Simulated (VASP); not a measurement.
# BN (P6_3/mmc) in VASP: single point with LDA

Aim: the single point of BN with LDA.

All numbers are computed with VASP 6.6.1; they aren't measurements. Logs are shortened: lines on timing, memory, paths and dates and some standing lists are left out, and cuts for length are marked.

### 1 The cell of the first run

The structure is hexagonal, space group P6_3/mmc (No. 194). The conventional cell has a = 2.489 Å, b = 2.489 Å, c = 6.493 Å, α = 90.00°, β = 90.00°, γ = 120.00°. B (site symmetry -6m2) has 3 N at 1.44 Å within 1.9 Å. N (site symmetry -6m2) has 3 B at 1.44 Å within 1.9 Å.

### 2 Single point, LDA

INCAR

```
  PREC = Accurate
  ENCUT = 600
  EDIFF = 1E-6
  ISMEAR = 0
  SIGMA = 0.01
  LREAL = False
  LASPH = True
  NELM = 120
  ALGO = Normal
  ISIF = 2
  LWAVE = False
  LCHARG = False
  NBANDS = 16
  GGA_COMPAT = False
```

KPOINTS

```
Automatic mesh
0
Gamma
  12 12 4
```

POSCAR

```
BN
1.0
    2.4889488087      0.0000000000      0.0000000000
   -1.2444744044      2.1554928971      0.0000000000
    0.0000000000      0.0000000000      6.4930908440
B N
2 2
Direct
    0.3333333333      0.6666666667      0.2500000000
    0.6666666667      0.3333333333      0.7500000000
    0.3333333333      0.6666666667      0.7500000000
    0.6666666667      0.3333333333      0.2500000000
```

Potentials or basis: VASP PAW LDA potentials, release 64 (B, N).

The run is started by

```console
$ cat potpaw_LDA.64/B/POTCAR potpaw_LDA.64/N/POTCAR > POTCAR
$ mpirun -np 1 vasp_std > vasp.out
```

OUTCAR:

```text
PREC = Accurate
   ENCUT = 600
   EDIFF = 1E-6
   ISMEAR = 0
   LREAL = False
   LASPH = True
   NELM = 120
   ISIF = 2

 ion  position               nearest neighbor table
   1  0.333  0.667  0.250-   4 1.44   4 1.44   4 1.44
   2  0.667  0.333  0.750-   3 1.44   3 1.44   3 1.44
   3  0.333  0.667  0.750-   2 1.44   2 1.44   2 1.44
   4  0.667  0.333  0.250-   1 1.44   1 1.44   1 1.44

  LATTYP: Found a hexagonal cell.
 ALAT       =     2.4889488087
 C/A-ratio  =     2.6087683368

  Lattice vectors:

 A1 = (   2.4889488087,   0.0000000000,   0.0000000000)
 A2 = (  -1.2444744044,   2.1554928971,   0.0000000000)
 A3 = (   0.0000000000,   0.0000000000,   6.4930908440)

Analysis of symmetry for initial positions (statically):
=====================================================================
 Subroutine PRICEL returns:
 Original cell was already a primitive cell.

 Routine SETGRP: Setting up the symmetry group for a
 hexagonal supercell.

 Subroutine GETGRP returns: Found 24 space group operations
 (whereof 12 operations were pure point group operations)
 out of a pool of 24 trial point group operations.

The static configuration has the point symmetry D_3d.
 The point group associated with its full space group is D_6h.

Analysis of symmetry for dynamics (positions and initial velocities):
=====================================================================
 Subroutine PRICEL returns:
 Original cell was already a primitive cell.

 Routine SETGRP: Setting up the symmetry group for a
 hexagonal supercell.

 Subroutine GETGRP returns: Found 24 space group operations
 (whereof 12 operations were pure point group operations)
 out of a pool of 24 trial point group operations.

The dynamic configuration has the point symmetry D_3d.
 The point group associated with its full space group is D_6h.

 Subroutine INISYM returns: Found 24 space group operations
 (whereof 12 operations are pure point group operations),
 and found     1 'primitive' translations

----------------------------------------------------------------------------------------

                                     Primitive cell

  volume of cell :      34.8349

  direct lattice vectors                    reciprocal lattice vectors
     2.488948809  0.000000000  0.000000000     0.401776042  0.231965506  0.000000000
    -1.244474404  2.155492897  0.000000000     0.000000000  0.463931011  0.000000000
     0.000000000  0.000000000  6.493090844     0.000000000  0.000000000  0.154009858

  length of vectors
     2.488948809  2.488948809  6.493090844     0.463931011  0.463931011  0.154009858

  position of ions in fractional coordinates (direct lattice)
     0.333333333  0.666666667  0.250000000
     0.666666667  0.333333333  0.750000000
     0.333333333  0.666666667  0.750000000
     0.666666667  0.333333333  0.250000000

  ion indices of the primitive-cell ions
   primitive index   ion index
                 1           1
                 2           2
                 3           3
                 4           4

----------------------------------------------------------------------------------------

 KPOINTS: Automatic mesh

Automatic generation of k-mesh.
 Grid dimensions read from file:
 generate k-points for:   12   12    4

 Generating k-lattice:

  Cartesian coordinates                     Fractional coordinates (reciprocal lattice)
     0.033481337  0.019330459  0.000000000     0.083333333  0.000000000  0.000000000
     0.000000000  0.038660918  0.000000000     0.000000000  0.083333333  0.000000000
     0.000000000  0.000000000  0.038502465     0.000000000  0.000000000  0.250000000

  Length of vectors
     0.038660918  0.038660918  0.038502465

  Shift w.r.t. Gamma in fractional coordinates (k-lattice)
     0.000000000  0.000000000  0.000000000

 Subroutine IBZKPT returns following result:
 ===========================================

 Found     57 irreducible k-points:

 Following reciprocal coordinates:
            Coordinates               Weight
  0.000000  0.000000  0.000000      1.000000
  0.083333 -0.000000  0.000000      6.000000
  0.166667  0.000000  0.000000      6.000000
  0.250000  0.000000  0.000000      6.000000
  0.333333  0.000000  0.000000      6.000000
  0.416667  0.000000  0.000000      6.000000
[... 16 lines left out ...]
  0.250000  0.000000  0.250000     12.000000
  0.333333  0.000000  0.250000     12.000000
 [... further k-points ...]
   k-points           NKPTS =     57   k-points in BZ     NKDIM =     57   number of bands    NBANDS=     16
   number of dos      NEDOS =    301   number of ions     NIONS =      4
   total plane-waves  NPLWV =  21600
   dimension x,y,z NGX =    20 NGY =   20 NGZ =   54
   dimension x,y,z NGXF=    40 NGYF=   40 NGZF=  108
   ions per type =               2   2
   NGX,Y,Z   is equivalent  to a cutoff of  13.36, 13.36, 13.83 a.u.
   NGXF,Y,Z  is equivalent  to a cutoff of  26.72, 26.72, 27.65 a.u.
 SYSTEM =  unknown system
   PREC   = accura    normal or accurate (medium, high low for compatibility)
   ISTART =      0    job   : 0-new  1-cont  2-samecut
   ICHARG =      2    charge: 1-file 2-atom 10-const
   ISPIN  =      1    spin polarized calculation?
   LNONCOLLINEAR =      F non collinear calculations
   LSORBIT =      F    spin-orbit coupling
   LASPH  =      T    aspherical Exc in radial PAW
   ENCUT  =  600.0 eV  44.10 Ry    6.64 a.u.   4.97  4.97 12.97*2*pi/ulx,y,z
   NELM   =    120;   NELMIN=  2; NELMDL= -5     # of ELM steps
   EDIFF  = 0.1E-05   stopping-criterion for ELM
   LREAL  =      F    real-space projection
   EDIFFG = 0.1E-04   stopping-criterion for IOM
   NSW    =      0    number of steps for IOM
   IBRION =     -1    ionic relax: 0-MD 1-quasi-New 2-CG
   NFREE  =      0    steps in history (QN), initial steepest desc. (CG)
   ISIF   =      2    stress and relaxation
   ISYM   =      2    0-nonsym 1-usesym 2-fastsym
   POTIM  = 0.5000    time-step for ionic-motion
   TEBEG  =    0.0;   TEEND  =   0.0 temperature during run
   PSTRESS=    0.0 pullay stress
   NELECT =      16.0000    total number of electrons
   NUPDOWN=      -1.0000    fix difference up-down
   EMIN   =  10.00;   EMAX   =-10.00  energy-range for DOS
   EFERMI =   0.00;   METHOD = LEGACY
   ISMEAR =     0;   SIGMA  =   0.01  broadening in eV -4-tet -1-fermi 0-gaus
   EFERMI_NEDOS =   21; number of points for ismear=-14 and -15
   IALGO  =     38    algorithm
   IMIX   =      4    mixing-type and parameters
     AMIX     =   0.40;   BMIX     =  1.00
     AMIX_MAG =   1.60;   BMIX_MAG =  1.00
  volume/ion in A,a.u.               =       8.71        58.77
  Fermi-wavevector in a.u.,A,eV,Ry     =   1.263117  2.386944 21.707603  1.595464
  Thomas-Fermi vector in A             =   2.396490
   LORBIT       =      0    0 simple, 1 ext, 2 COOP (PROOUT), +10 PAW based schemes
   GGA     = CA    functional components
   LHFCALC =     F    Hartree Fock is set to
   AEXX    =    0.0000 exact exchange contribution
   IVDW    =     0    specifies the selected vdW correction
   LEPSILON=     F    determine dielectric tensor
   LRPA    =     F    only Hartree local field effects (RPA)
 non-spin polarized calculation
 Gauss-broadening in eV      SIGMA  =   0.01
  energy-cutoff  :      600.00
  volume of cell :       34.83
 maximum number of plane-waves:      1191
 NGX is ok and might be reduce to    20

 number of electron      16.0000001 magnetization

 Free energy of the ion-electron system (eV)
  ---------------------------------------------------
  ext. energy  EPLUGINS =         0.00000000
  ---------------------------------------------------
  free energy    TOTEN  =       -38.58523340 eV

  energy without entropy =      -38.58523340  energy(sigma->0) =      -38.58523340

 E-fermi :   2.4835     XC(G=0): -10.6990

 val. band max:        2.4320607964   @ k =   0.3333   0.2500   0.0000
 cond. band min:       6.4837692412   @ k =   0.5000   0.0000   0.0000
 fundamental gap:      4.0517084448
 Fermi energy:         2.4834532705

 k-point     1 :       0.0000    0.0000    0.0000
  band No.  band energies     occupation
      1     -15.3096      2.00000
      2     -14.9397      2.00000
      3      -4.1114      2.00000
      4      -1.6639      2.00000
      5       1.0921      2.00000
      6       1.0921      2.00000
[... 8 lines left out ...]
     15      15.1662      0.00000
     16      15.4966      0.00000

 k-point     2 :       0.0833   -0.0000    0.0000
  band No.  band energies     occupation
      1     -15.1713      2.00000
      2     -14.8071      2.00000
      3      -3.9204      2.00000
      4      -1.4940      2.00000
      5       0.5393      2.00000
      6       0.5816      2.00000
[... 8 lines left out ...]
     15      14.9772      0.00000
     16      15.5975      0.00000

 k-point     3 :       0.1667    0.0000    0.0000
  band No.  band energies     occupation
      1     -14.7634      2.00000
      2     -14.4165      2.00000
      3      -3.3537      2.00000
      4      -0.9947      2.00000
      5      -0.8707      2.00000
      6      -0.8179      2.00000
[... 8 lines left out ...]
     15      16.3584      0.00000
     16      16.6350      0.00000

 k-point     4 :       0.2500    0.0000    0.0000
  band No.  band energies     occupation
      1     -14.1109      2.00000
      2     -13.7947      2.00000
      3      -2.6740      2.00000
      4      -2.5953      2.00000
      5      -2.4353      2.00000
      6      -0.5715      2.00000
[... 8 lines left out ...]
     15      17.8463      0.00000
     16      18.5197      0.00000
[... 324 lines left out ...]
 k-point    22 :       0.1667    0.0000    0.2500
  band No.  band energies     occupation
      1     -14.7157      2.00000
      2     -14.4707      2.00000
      3      -3.0715      2.00000
      4      -1.4491      2.00000
      5      -0.8563      2.00000
      6      -0.7987      2.00000
[... 8 lines left out ...]
     15      16.2393      0.00000
     16      16.3371      0.00000

 k-point    23 :       0.2500    0.0000    0.2500
  band No.  band energies     occupation
      1     -14.0672      2.00000
      2     -13.8437      2.00000
      3      -2.6905      2.00000
      4      -2.6162      2.00000
      5      -2.1307      2.00000
      6      -0.5920      2.00000
[... 8 lines left out ...]
     15      18.5375      0.00000
     16      18.6332      0.00000

 k-point    24 :       0.3333    0.0000    0.2500
  band No.  band energies     occupation
      1     -13.2406      2.00000
      2     -13.0521      2.00000
      3      -4.4718      2.00000
      4      -4.3979      2.00000
      5      -1.2013      2.00000
      6      -1.1479      2.00000
[... 8 lines left out ...]
     15      19.2363      0.00000
     16      21.0890      0.00000

 [... further k-points ...]

------------------------ aborting loop because EDIFF is reached ----------------------------------------

  FORCE on cell =-STRESS in cart. coord.  units (eV):
  Direction    XX          YY          ZZ          XY          YZ          ZX
  --------------------------------------------------------------------------------------
  -------------------------------------------------------------------------------------
  Total        0.1214966      0.1214966     -0.0587251     -0.0000000     -0.0000000      0.0000000
  in kB        5.5880530      5.5880530     -2.7009713     -0.0000000     -0.0000000      0.0000000
  external PRESSURE =       2.8250449 kB  Pullay stress =       0.0000000 kB

 VOLUME and BASIS-vectors are now :
 -----------------------------------------------------------------------------
  energy-cutoff  :      600.00
  volume of cell :       34.83
      direct lattice vectors                 reciprocal lattice vectors
     2.488948809  0.000000000  0.000000000     0.401776042  0.231965506  0.000000000
    -1.244474404  2.155492897  0.000000000     0.000000000  0.463931011  0.000000000
     0.000000000  0.000000000  6.493090844     0.000000000  0.000000000  0.154009858

 POSITION                                       TOTAL-FORCE (eV/Angst)
 -----------------------------------------------------------------------------------
     -0.00000      1.43700      1.62327         0.000000     -0.000000      0.000000
      1.24447      0.71850      4.86982        -0.000000      0.000000      0.000000
     -0.00000      1.43700      4.86982         0.000000      0.000000      0.000000
      1.24447      0.71850      1.62327        -0.000000     -0.000000      0.000000
 -----------------------------------------------------------------------------------
    total drift:                               -0.000000      0.000000     -0.000000

  FREE ENERGIE OF THE ION-ELECTRON SYSTEM (eV)
  ---------------------------------------------------
  free  energy   TOTEN  =       -38.5852333957 eV

  energy  without entropy=      -38.5852333957  energy(sigma->0) =      -38.58523340
```

Run time: 26 s. Hardware: 1 thread of Intel Xeon 8481C, shared host; peak memory 0.15 GiB.

Results:

| Property | Result |
| --- | --- |
| Free energy | -38.5852 eV |
| Pressure | 0.3 GPa |
| Band gap on the k mesh | 4.05 eV (least direct gap 4.47 eV) |

Stress tensor (GPa, compression positive):
```
 0.56  0.00  0.00
 0.00  0.56  0.00
 0.00  0.00 -0.27
```

A k mesh can miss the band edges.
